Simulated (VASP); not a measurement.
# Hf2ZrSe6: single point with PBE

The system is Hf2ZrSe6.

```
CELL_PARAMETERS angstrom
3.78137 0.00000 0.00000
-1.89069 3.27477 0.00000
0.00000 0.00000 20.99005
ATOMIC_POSITIONS crystal
Zr 0.00000 0.00000 0.00000
Hf 0.00000 0.00000 0.33210
Hf 0.00000 0.00000 0.66790
Se 0.66667 0.33333 0.25718
Se 0.66667 0.33333 0.59299
Se 0.66667 0.33333 0.92421
Se 0.33333 0.66667 0.07580
Se 0.33333 0.66667 0.40701
Se 0.33333 0.66667 0.74282
```

```
Program             : VASP 6.6.1
Task                : single point
Functional          : PBE
Potentials or basis : VASP PAW PBE potentials, release 64 (Zr_sv, Hf_pv, Se)
Cutoff              : 500 eV
k mesh              : 6 × 6 × 1
Occupations         : gaussian, width 0.1 eV
Spin                : no spin polarisation
```

- Pressure: -0.1 GPa
- Largest force: 0.061 eV/Å
- Band gap on the k mesh: 0.42 eV (least direct gap 1.10 eV)

Forces on the atoms (eV/Å):
```
Zr   0.000  0.000  0.000
Hf   0.000  0.000  0.001
Hf   0.000  0.000 -0.001
Se   0.000  0.000  0.061
Se   0.000  0.000  0.061
Se   0.000  0.000  0.001
Se   0.000  0.000 -0.001
Se   0.000  0.000 -0.061
Se   0.000  0.000 -0.061
```

Stress tensor (GPa, compression positive):
```
 0.02  0.00  0.00
 0.00  0.02  0.00
 0.00  0.00 -0.24
```

Levels at points of the mesh, in eV from the valence-band top:
```
           k point  band 31  band 32  band 33  band 34  band 35  band 36  band 37  band 38
(0.00, 0.00, 0.00)    -0.04    -0.04     0.00     0.00     1.10     1.10     1.45     1.45
(0.50, 0.00, 0.00)    -1.44    -1.22    -1.18    -1.05     0.42     0.59     0.65     2.59
```

Wall time 110 s on 1 thread of Oxide Virtual Turin-like Processor (shared host), peak memory 0.34 GiB.

Caveat: semilocal functionals underestimate gaps, and a narrow one can read as zero; spin-orbit coupling is left out, which moves the levels of the heavy elements; this functional lacks dispersion, which binds layers or chains, so the pressure and a relaxed spacing across them are unreliable. A k mesh can miss the band edges.
